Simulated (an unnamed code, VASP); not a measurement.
## One calculation of Zr2B3, two programs

```
Zr B
1.0
     3.97608    0.00000    0.00000
    -1.98804    3.44338    0.00000
     0.00000    0.00000    4.97803
Zr B
2 3
Cartesian
  0.0000 2.2956 1.2342
  1.9880 1.1478 3.7438
  0.0000 0.0000 0.0000
  0.0000 2.2956 3.6723
  1.9880 1.1478 1.3057
```

Alike in both runs: functional r2SCAN; k mesh 12 × 12 × 8; occupations gaussian, width 0.1 eV; no spin polarisation.

The unnamed code relaxed the structure, and its values are those at the end. VASP's run is a single point on that final structure, the one shown.

```csv
,VASP,unnamed code
version,VASP 6.6.1,unnamed code
potentials or method,"VASP PAW PBE potentials, release 64 (Zr_sv, B), cutoff 520 eV","scalar-relativistic, plane waves, PAW"
valence electrons in the cell,33,33
```

|  | VASP | unnamed code | unnamed code less VASP |
| --- | --- | --- | --- |
| gap on the k mesh at the Fermi level (eV) | none | none | - |
| pressure (GPa) | 0.1 | 0.0 | -0.08 |

VASP's potentials were made for PBE, not for r2SCAN. A gap of «none» marks a metal or a gap that the smearing closes.

Cost of the runs:

- unnamed code: 252 s of wall time on 1 thread (processor not recorded), started by `dft run input.yaml --threads 1 --pin off --max-ram 2560MiB --backend cpu --events-out ev --progress --plain --runs-dir out`.

Each run was timed once on a host shared with other jobs, which can slow it. The unnamed code's time covers its whole relaxation, of 5 steps. The unnamed code was a development build. These times show the scale of the cost.
